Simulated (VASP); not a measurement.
# ReO3F (Re(O)3(F)) in VASP: further runs, part 2 of 2

VASP 6.6.1.

## 3. Single point, PBE, non-collinear spin, zero start, spin-orbit coupling

File INCAR:

```
  PREC = Accurate
  ENCUT = 520
  EDIFF = 1E-6
  ISMEAR = 0
  SIGMA = 0.01
  LREAL = False
  LASPH = True
  NELM = 150
  ALGO = Normal
  ISIF = 2
  LWAVE = False
  LCHARG = False
  LNONCOLLINEAR = True
  MAGMOM = 0 0 0 0 0 0 0 0 0 0 0 0 0 0 0
  LORBIT = 11
  LSORBIT = True
  GGA_COMPAT = False
  LORBMOM = True
  LMAXMIX = 4
  GGA = PE
  NBANDS = 47
```

File KPOINTS:

```
Automatic mesh
0
Gamma
  1 1 1
```

File POSCAR:

```
ReO3F
1.0
   11.0900000000      0.0000000000      0.0000000000
    0.0000000000     11.0900000000      0.0000000000
    0.0000000000      0.0000000000     11.0900000000
Re O F
1 3 1
Direct
    0.5029738500      0.4967421100      0.5029738500
    0.5939450000      0.5826041500      0.5939450000
    0.4171118100      0.4057709600      0.5939450000
    0.5939450000      0.4057709600      0.4171118100
    0.4057709600      0.5939450000      0.4057709600
```

Potentials or basis: VASP PAW PBE potentials, release 64 (Re, O, F).

Started as:

```bash
$ cat potpaw_PBE.64/Re/POTCAR potpaw_PBE.64/O/POTCAR potpaw_PBE.64/F/POTCAR > POTCAR
$ mpirun -np 1 vasp_ncl > vasp.out
```

Run time: 8.2 min. Hardware: 1 thread of AMD EPYC 9R45 (Zen 5), shared host; peak memory 3.3 GiB.

The run converged. Its results:

| Quantity | Value |
| --- | --- |
| Free energy | -37.3193 eV |
| Largest force | 0.361 eV/Å |
| Net moment | 0.00 μB per cell |
| Valence electrons inside the program's atomic spheres | Re 6.72; O 4.94; F 6.05 |

Forces in eV/Å, atoms in the order of the input:
```
Re  -0.069  0.069 -0.069
O    0.183  0.252  0.183
O   -0.252 -0.183  0.183
O    0.183 -0.183 -0.252
F   -0.045  0.045 -0.045
```

Moments on the atoms (μB; x, y, z):
```
Re  0.00 0.00 0.00
O   0.00 0.00 0.00
O   0.00 0.00 0.00
O   0.00 0.00 0.00
F   0.00 0.00 0.00
```

## 4. Single point, PBE

File INCAR:

```
ALGO = Normal
EDIFF = 1E-6
ENCUT = 520
GGA = PE
GGA_COMPAT = False
ISIF = 2
ISMEAR = 0
LASPH = True
LCHARG = False
LREAL = False
LWAVE = False
NBANDS = 28
NELM = 120
NELMDL = -8
PREC = Accurate
SIGMA = 0.01
```

File KPOINTS:

```
k-points
0
Gamma
  1 1 1
```

POSCAR is that of step 3.

Potentials or basis: VASP PAW PBE potentials, release 64 (Re_sv_GW, O, F).

Started as:

```bash
$ cat potpaw_PBE.64/Re_sv_GW/POTCAR potpaw_PBE.64/O/POTCAR potpaw_PBE.64/F/POTCAR > POTCAR
$ mpirun -np 1 vasp_gam > vasp.out
```

OUTCAR:

```text
EDIFF = 1E-6
   ENCUT = 520
   GGA = PE
   ISIF = 2
   ISMEAR = 0
   LASPH = True
   LREAL = False
   NELM = 120
   NELMDL = -8
   PREC = Accurate

 ion  position               nearest neighbor table
   1  0.503  0.497  0.503-   3 1.72   4 1.72   2 1.72   5 1.87
   2  0.594  0.583  0.594-   1 1.72
   3  0.417  0.406  0.594-   1 1.72
   4  0.594  0.406  0.417-   1 1.72
   5  0.406  0.594  0.406-   1 1.87

  LATTYP: Found a simple cubic cell.
 ALAT       =    11.0900000000

  Lattice vectors:

 A1 = (  11.0900000000,   0.0000000000,   0.0000000000)
 A2 = (   0.0000000000,  11.0900000000,   0.0000000000)
 A3 = (   0.0000000000,   0.0000000000,  11.0900000000)

Analysis of symmetry for initial positions (statically):
=====================================================================
 Subroutine PRICEL returns:
 Original cell was already a primitive cell.

 Routine SETGRP: Setting up the symmetry group for a
 simple cubic supercell.

 Subroutine GETGRP returns: Found  6 space group operations
 (whereof  2 operations were pure point group operations)
 out of a pool of 48 trial point group operations.

The static configuration has the point symmetry C_1h.
 The point group associated with its full space group is C_3v.

Analysis of symmetry for dynamics (positions and initial velocities):
=====================================================================
 Subroutine PRICEL returns:
 Original cell was already a primitive cell.

 Routine SETGRP: Setting up the symmetry group for a
 simple cubic supercell.

 Subroutine GETGRP returns: Found  6 space group operations
 (whereof  2 operations were pure point group operations)
[... 100 lines left out ...]
   ISMEAR =     0;   SIGMA  =   0.01  broadening in eV -4-tet -1-fermi 0-gaus
   EFERMI_NEDOS =   21; number of points for ismear=-14 and -15
   IALGO  =     38    algorithm
   IMIX   =      4    mixing-type and parameters
     AMIX     =   0.40;   BMIX     =  1.00
     AMIX_MAG =   1.60;   BMIX_MAG =  1.00
  volume/ion in A,a.u.               =     272.79      1840.86
  Fermi-wavevector in a.u.,A,eV,Ry     =   0.504851  0.954030  3.467780  0.254875
  Thomas-Fermi vector in A             =   1.515080
   LORBIT       =      0    0 simple, 1 ext, 2 COOP (PROOUT), +10 PAW based schemes
   GGA     = PE    functional components
   LHFCALC =     F    Hartree Fock is set to
   AEXX    =    0.0000 exact exchange contribution
   IVDW    =     0    specifies the selected vdW correction
   LEPSILON=     F    determine dielectric tensor
   LRPA    =     F    only Hartree local field effects (RPA)
 non-spin polarized calculation
 Gauss-broadening in eV      SIGMA  =   0.01
  energy-cutoff  :      520.00
  volume of cell :     1363.94
 maximum number of plane-waves:     18393
 NGX is ok and might be reduce to    84
   NGX = 41   NGY = 41   NGZ = 41

 number of electron      39.9999985 magnetization

 Free energy of the ion-electron system (eV)
  ---------------------------------------------------
  ext. energy  EPLUGINS =         0.00000000
  ---------------------------------------------------
  free energy    TOTEN  =       -39.23951075 eV

  energy without entropy =      -39.23951075  energy(sigma->0) =      -39.23951075

 E-fermi :  -7.9602     XC(G=0):  -0.9580

 val. band max:       -8.1096835583   @ k =   0.0000   0.0000   0.0000
 cond. band min:      -3.8341257176   @ k =   0.0000   0.0000   0.0000
 fundamental gap:      4.2755578407
 Fermi energy:        -7.9602166251

 k-point     1 :       0.0000    0.0000    0.0000
  band No.  band energies     occupation
      1     -88.4520      2.00000
      2     -50.4483      2.00000
      3     -50.4477      2.00000
      4     -50.4477      2.00000
      5     -30.2125      2.00000
      6     -24.4281      2.00000
[... 20 lines left out ...]
     27       0.6244      0.00000
     28       0.9254      0.00000

------------------------ aborting loop because EDIFF is reached ----------------------------------------

  FORCE on cell =-STRESS in cart. coord.  units (eV):
  Direction    XX          YY          ZZ          XY          YZ          ZX
  --------------------------------------------------------------------------------------
  -------------------------------------------------------------------------------------
  Total       -0.8250687     -0.8250687     -0.8250687      0.1156681      0.1156681     -0.1156681
  in kB       -0.9691836     -0.9691836     -0.9691836      0.1358718      0.1358718     -0.1358718
  external PRESSURE =      -0.9691836 kB  Pullay stress =       0.0000000 kB

 VOLUME and BASIS-vectors are now :
 -----------------------------------------------------------------------------
  energy-cutoff  :      520.00
  volume of cell :     1363.94
      direct lattice vectors                 reciprocal lattice vectors
    11.090000000  0.000000000  0.000000000     0.090171326  0.000000000  0.000000000
     0.000000000 11.090000000  0.000000000     0.000000000  0.090171326  0.000000000
     0.000000000  0.000000000 11.090000000     0.000000000  0.000000000  0.090171326

 POSITION                                       TOTAL-FORCE (eV/Angst)
 -----------------------------------------------------------------------------------
      5.57798      5.50887      5.57798         0.109952     -0.109952      0.109952
      6.58685      6.46108      6.58685        -0.149437     -0.046011     -0.149437
      4.62577      4.50000      6.58685         0.046011      0.149437     -0.149437
      6.58685      4.50000      4.62577        -0.149437      0.149437      0.046011
      4.50000      6.58685      4.50000         0.142910     -0.142910      0.142910
 -----------------------------------------------------------------------------------
    total drift:                                0.000546     -0.000558      0.000546

  FREE ENERGIE OF THE ION-ELECTRON SYSTEM (eV)
  ---------------------------------------------------
  free  energy   TOTEN  =       -39.2395107523 eV

  energy  without entropy=      -39.2395107523  energy(sigma->0) =      -39.23951075
```

OSZICAR:

```text
N       E                     dE             d eps       ncg     rms          rms(c)
DAV:   1     0.571216819997E+03    0.57122E+03   -0.14156E+04    72   0.948E+02
DAV:   2     0.987794572796E+02   -0.47244E+03   -0.45730E+03   112   0.218E+02
DAV:   3    -0.431149312050E+02   -0.14189E+03   -0.14147E+03    72   0.143E+02
[... 24 lines left out ...]
DAV:  28    -0.392394994724E+02   -0.25051E-04   -0.15353E-06    60   0.354E-03    0.366E-02
DAV:  29    -0.392395056223E+02   -0.61499E-05   -0.16820E-07    60   0.196E-03    0.625E-03
DAV:  30    -0.392395080040E+02   -0.23817E-05   -0.40238E-08    56   0.834E-04    0.201E-03
DAV:  31    -0.392395102974E+02   -0.22934E-05   -0.68575E-08    60   0.846E-04    0.245E-03
DAV:  32    -0.392395107523E+02   -0.45491E-06   -0.10314E-08    40   0.466E-04
   1 F= -.39239511E+02 E0= -.39239511E+02  d E =-.535126E-99
```

Wall time 99 s (1 thread of Intel Xeon Platinum 8559C (Emerald Rapids), shared host); peak memory 1 GiB.

What came out:

| Property | Result |
| --- | --- |
| Free energy | -39.2395 eV |
| Largest force | 0.248 eV/Å |
| Gap between the frontier levels | 4.28 eV |

Forces in eV/Å, atoms in the order of the input:
```
Re   0.110 -0.110  0.110
O   -0.149 -0.046 -0.149
O    0.046  0.149 -0.149
O   -0.149  0.149  0.046
F    0.143 -0.143  0.143
```

Caveat: spin-orbit coupling is left out, which moves the levels of the heavy elements.

## 5. The runs side by side

| potentials or basis | spin | second run | gap on the mesh (eV) | largest force (eV/Å) |
| --- | --- | --- | --- | --- |
| VASP PAW PBE potentials, release 64 (Re, O, F) | off | - | 4.22 | 0.38 |
| VASP PAW PBE potentials, release 64 (Re, O, F) | non-collinear, zero start, SOC | - | - | 0.36 |
| VASP PAW PBE potentials, release 64 (Re_sv_GW, O, F) | off | valence_matched | 4.28 | 0.25 |

Alike in all rows: task single point; level PBE; cell as given; k mesh 1 × 1 × 1; cutoff (eV) 520; smearing gaussian 0.01 eV.

Caveats: spin-orbit coupling is left out, which moves the levels of the heavy elements (some runs).

Absolute energies hang on the potentials; compare differences alone.
